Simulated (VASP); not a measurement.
Wanted: the native input for a VASP 6.6.1 run.

| Item | Value |
| --- | --- |
| Task | single point |
| Functional | r2SCAN |
| Potentials or basis | VASP PAW PBE potentials, release 64 (C) |
| Cutoff | 520 eV |
| k mesh | 14 × 8 × 6 |
| Occupations | gaussian, width 0.1 eV |
| Spin | no spin polarisation |
| Dipole correction | no |
| Further INCAR settings | ALGO = Normal; EDIFF = 1e-06; NBANDS = 26 |

C:

```xyz
8
Lattice="2.4071 0.0000 0.0000 0.0000 4.1679 0.0000 0.0000 0.0000 7.1065" Properties=species:S:1:pos:R:3 pbc="T T T"
C     1.2036    1.7365    5.3299
C     1.2036    3.8204    1.7766
C     1.2036    2.4314    1.7766
C     1.2036    0.3475    5.3299
C     0.0000    3.8204    5.3299
C     0.0000    1.7365    1.7766
C     0.0000    0.3475    1.7766
C     0.0000    2.4314    5.3299
```

The input as run:

POSCAR

```
C
1.0
    2.4071233895      0.0000000000      0.0000000000
    0.0000000000      4.1678639284      0.0000000000
    0.0000000000      0.0000000000      7.1064922166
C
8
Direct
    0.5000000000      0.4166344319      0.7500000000
    0.5000000000      0.9166344319      0.2500000000
    0.5000000000      0.5833655681      0.2500000000
    0.5000000000      0.0833655681      0.7500000000
    0.0000000000      0.9166344319      0.7500000000
    0.0000000000      0.4166344319      0.2500000000
    0.0000000000      0.0833655681      0.2500000000
    0.0000000000      0.5833655681      0.7500000000
```

INCAR.step1

```
PREC     = Accurate       # precision mode
ENCUT    = 520            # plane-wave cutoff, eV
ISMEAR   = 0              # smearing method
SIGMA    = 0.1            # smearing width, eV
LREAL    = False          # projectors in reciprocal space
LASPH    = True           # aspherical terms in the spheres
NELM     = 100            # most SCF steps
NBANDS   = 26             # bands
GGA      = PE             # functional
ALGO     = Normal         # electronic algorithm
EDIFF    = 1E-4           # SCF threshold, eV
LWAVE    = True           # write WAVECAR
LCHARG   = False          # write CHGCAR
```

INCAR.step2

```
PREC     = Accurate       # precision mode
ENCUT    = 520            # plane-wave cutoff, eV
EDIFF    = 1E-6           # SCF threshold, eV
ISMEAR   = 0              # smearing method
SIGMA    = 0.1            # smearing width, eV
LREAL    = False          # projectors in reciprocal space
LASPH    = True           # aspherical terms in the spheres
NELM     = 100            # most SCF steps
ALGO     = Normal         # electronic algorithm
ISIF     = 2              # what is computed and relaxed
LWAVE    = False          # write WAVECAR
LCHARG   = False          # write CHGCAR
METAGGA  = R2SCAN         # meta-GGA
LMIXTAU  = True         
NBANDS   = 26             # bands
ISTART   = 1
```

KPOINTS

```
regular mesh
0
Gamma
  14 8 6
```

Potentials or basis: VASP PAW PBE potentials, release 64 (C).

Launch:

```sh
$ cat potpaw_PBE.64/C/POTCAR > POTCAR
$ cp INCAR.step1 INCAR
$ mpirun -np 1 vasp_std > vasp.out
$ cp INCAR.step2 INCAR
$ mpirun -np 1 vasp_std > vasp.out
```

It gave:

| Property | Result |
| --- | --- |
| Pressure | 18.5 GPa |

Caveat: the stress differs along the axes, from -0 to 28 GPa; the PAW data sets were made with another functional, which shifts forces and pressure a little.

It took 6.1 min on 1 thread of AMD EPYC 9R45 96-Core Processor (Zen 5), on a shared host, peak memory 0.28 GiB.
